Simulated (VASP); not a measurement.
Here is a VASP 6.6.1 calculation.

File INCAR:

```
ALGO = Normal ; EDIFF = 1E-6
ENCUT = 520 ; GGA = PE
GGA_COMPAT = F ; ISIF = 2
ISMEAR = -1 ; LASPH = T
LCHARG = T ; LELF = T
LREAL = F ; LVHAR = T
LWAVE = F ; NBANDS = 100
NELECT = 170.0 ; NELM = 120
PREC = Accurate ; SIGMA = 0.01
```

File KPOINTS:

```
k-points
0
Gamma
  1 1 1
```

Contents of POSCAR:

```
Hf6TaO16
1.0
   -3.6047748000      3.6047748000      5.2647067900
    3.6047748000     -3.6047748000      5.2647067900
    3.6047748000      3.6047748000     -5.2647067900
Hf Ta O
6 1 16
Direct
   -0.0043485361     -0.0229838195      0.4773166413
    0.4887578012     -0.0405390636     -0.0562051754
    0.0079433081     -0.0473638916     -0.0148270011
   -0.0362888429      0.4934045792      0.4504141285
    0.5463602509     -0.0132582029      0.5036823660
    0.4752111236      0.4460681103     -0.0490682525
    0.0033751816      0.4760177444     -0.0282944166
    0.1408951201      0.3147541085      0.7890480426
   -0.0339651663      0.7896916957      0.1408522108
    0.6168795580      0.3105824767      0.1822277497
    0.6331902886      0.8693623235      0.7602172541
    0.3551948254      0.0836950635      0.6627103308
    0.3544076717      0.6710257861      0.2045237334
    0.9905456557      0.1878932958      0.2978998855
    0.9549358718      0.6056440103      0.7604432044
    0.1145637715      0.5383414233      0.3003788198
    0.1484461530      0.8970367446      0.7519780431
    0.6772350230      0.3900206872      0.8185060548
    0.6912530058      1.0303583779      0.3283807077
    0.3256660566      0.0695848722      0.2599638124
    0.3689752215      0.6353097509      0.8182461218
    0.8961075559      0.1323458363      0.8114149045
    0.7741391154      0.6848895733      0.3280711183
```

Potentials or basis: VASP PAW PBE potentials, release 64 (Hf_pv, Ta_pv, O).

The run is started by

```console
$ cat potpaw_PBE.64/Hf_pv/POTCAR potpaw_PBE.64/Ta_pv/POTCAR potpaw_PBE.64/O/POTCAR > POTCAR
$ mpirun -np 1 vasp_gam > vasp.out
```

(1) What does it give for the largest force?

Answers

(1) 0.280 eV/Å.

Caveat: the k points lie up to 1.06 Å⁻¹ apart, too coarse for converged energies, forces and pressures; the cell carries a net charge on a neutralising background, which shifts energy and pressure.

Run time: the PBE single point behind this (23 atoms in its input) needed 1.7 min of wall time on one MPI rank of Intel Xeon 8481C. The host was shared with other jobs, which can slow a run.
